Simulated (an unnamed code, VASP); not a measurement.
Be2CdO3 in VASP and in the unnamed code

```
Be Cd O
1.0
     3.06320    0.00000    0.00000
    -1.53160    2.65281    0.00000
     0.00000    0.00000    7.57258
Be Cd O
2 1 3
Direct
  0.66667 0.33333 0.37519
  0.33333 0.66667 0.62481
  0.00000 0.00000 0.00000
  0.66667 0.33333 0.18696
  0.33333 0.66667 0.81304
  0.00000 0.00000 0.50000
```

Alike in both runs: functional PBE; k mesh 4 × 4 × 2; occupations gaussian, width 0.15 eV; no spin polarisation.

The unnamed code relaxed the structure, and its values are those at the end. VASP's run is a single point on that final structure, the one shown.

|  | VASP | unnamed code |
| --- | --- | --- |
| version | VASP 6.6.1 | unnamed code |
| potentials or method | VASP PAW PBE potentials, release 64 (Be, Cd_sv_GW, O) | scalar-relativistic, plane waves, PAW |
| plane-wave cutoff (eV) | 700 | 420 |
| valence electrons in the cell | 42 | 42 |

|  | VASP | unnamed code | unnamed code less VASP |
| --- | --- | --- | --- |
| gap on the k mesh at the Fermi level (eV) | 0.63 | 0.63 | 0.000 |
| least direct gap on the mesh (eV) | 0.71 | 0.72 | +0.002 |
| pressure (GPa) | -0.5 | -0.1 | +0.35 |
| rms of the force components (eV/Å) | 0.014 | 0.006 | -0.0080 |

The k mesh is coarse, so the values compare programs but aren't converged.

Time and hardware:

|  | VASP | unnamed code |
| --- | --- | --- |
| wall time | not given | 10 s |
| run on | 1 core | 1 thread |
| processor | Intel Xeon Platinum 8259CL (Skylake/Cascade Lake) | Intel Xeon Platinum 8259CL (Skylake/Cascade Lake) |
| launch command | `mpirun -np 1 vasp_std > vasp.out` | `dft run input.yaml --threads 1 --pin off --max-ram 2560MiB --backend cpu --events-out ev --progress --plain --runs-dir out` |

Each time is that of a single run on a host shared with other jobs, which can slow it. The unnamed code's time covers its whole relaxation, of 7 steps. The unnamed code was a development build. These times show the scale of the cost.
